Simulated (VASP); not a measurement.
Write the native input for VASP 6.6.1 that does the following.

```yaml
Task: single point
Functional: r2SCAN
Potentials_or_basis: VASP PAW PBE potentials, release 64 (Cd, In_d, O)
Cutoff: 660 eV
k_mesh: 6 × 6 × 6
Occupations: fermi-dirac, width 0.02 eV
Spin: no spin polarisation
Dipole_correction: no
Further_INCAR_settings: ALGO = Normal; EDIFF = 1e-06; NBANDS = 75
```

Crystal: CdIn2O4.

```xyz
14
Lattice="0.0000 4.6015 4.6015 4.6015 0.0000 4.6015 4.6015 4.6015 0.0000" Properties=species:S:1:pos:R:3 pbc="T T T"
Cd    0.0000    0.0000    0.0000
Cd    2.3008    2.3008    2.3008
In    5.7519    5.7519    5.7519
In    5.7519    3.4511    3.4511
In    3.4511    3.4511    5.7519
In    3.4511    5.7519    3.4511
O     7.9317    7.9317    7.9317
O     3.5721    5.6310    5.6310
O     5.8728    5.8728    7.9317
O     5.6310    3.5721    5.6310
O     7.9317    5.8728    5.8728
O     3.5721    3.5721    3.5721
O     5.8728    7.9317    5.8728
O     5.6310    5.6310    3.5721
```

These files were run (other wordings do the same):

POSCAR

```
CdIn2O4
1.0
    0.0000000000      4.6015247380      4.6015247380
    4.6015247380      0.0000000000      4.6015247380
    4.6015247380      4.6015247380      0.0000000000
Cd In O
2 4 8
Direct
    0.0000000000      0.0000000000      0.0000000000
    0.2500000000      0.2500000000      0.2500000000
    0.6250000000      0.6250000000      0.6250000000
    0.1250000000      0.6250000000      0.6250000000
    0.6250000000      0.6250000000      0.1250000000
    0.6250000000      0.1250000000      0.6250000000
    0.8618604702      0.8618604702      0.8618604702
    0.8355814106      0.3881395298      0.3881395298
    0.8618604702      0.8618604702      0.4144185894
    0.3881395298      0.8355814106      0.3881395298
    0.4144185894      0.8618604702      0.8618604702
    0.3881395298      0.3881395298      0.3881395298
    0.8618604702      0.4144185894      0.8618604702
    0.3881395298      0.3881395298      0.8355814106
```

INCAR.step1

```
  ALGO = Normal
  EDIFF = 1E-5
  ENCUT = 660
  GGA = PE
  GGA_COMPAT = False
  ISMEAR = -1
  LASPH = True
  LCHARG = False
  LREAL = False
  LWAVE = True
  NBANDS = 75
  NELM = 120
  PREC = Accurate
  SIGMA = 0.02
```

INCAR.step2

```
  ALGO = Normal
  EDIFF = 1E-6
  ENCUT = 660
  GGA_COMPAT = False
  ISIF = 2
  ISMEAR = -1
  ISTART = 1
  LASPH = True
  LCHARG = True
  LELF = True
  LMIXTAU = True
  LREAL = False
  LVHAR = True
  LWAVE = False
  METAGGA = R2SCAN
  NBANDS = 75
  NELM = 120
  PREC = Accurate
  SIGMA = 0.02
```

KPOINTS

```
k-points
0
Gamma
  6 6 6
```

Potentials or basis: VASP PAW PBE potentials, release 64 (Cd, In_d, O).

Run with:

```console
$ cat potpaw_PBE.64/Cd/POTCAR potpaw_PBE.64/In_d/POTCAR potpaw_PBE.64/O/POTCAR > POTCAR
$ cp INCAR.step1 INCAR
$ mpirun -np 1 vasp_std > vasp.out
$ cp INCAR.step2 INCAR
$ mpirun -np 1 vasp_std > vasp.out
```

It gave:

The pressure is 0.9 GPa. The largest force is 0.006 eV/Å. The band gap on the k mesh is 1.57 eV (least direct gap 1.63 eV).

Caveat: the PAW data sets were made with another functional, which shifts forces and pressure a little; spin-orbit coupling is left out, which moves the levels of the heavy elements.

Wall time 38 min on 1 thread of Oxide Virtual Turin-like Processor, with other jobs on the host, peak memory 0.58 GiB.
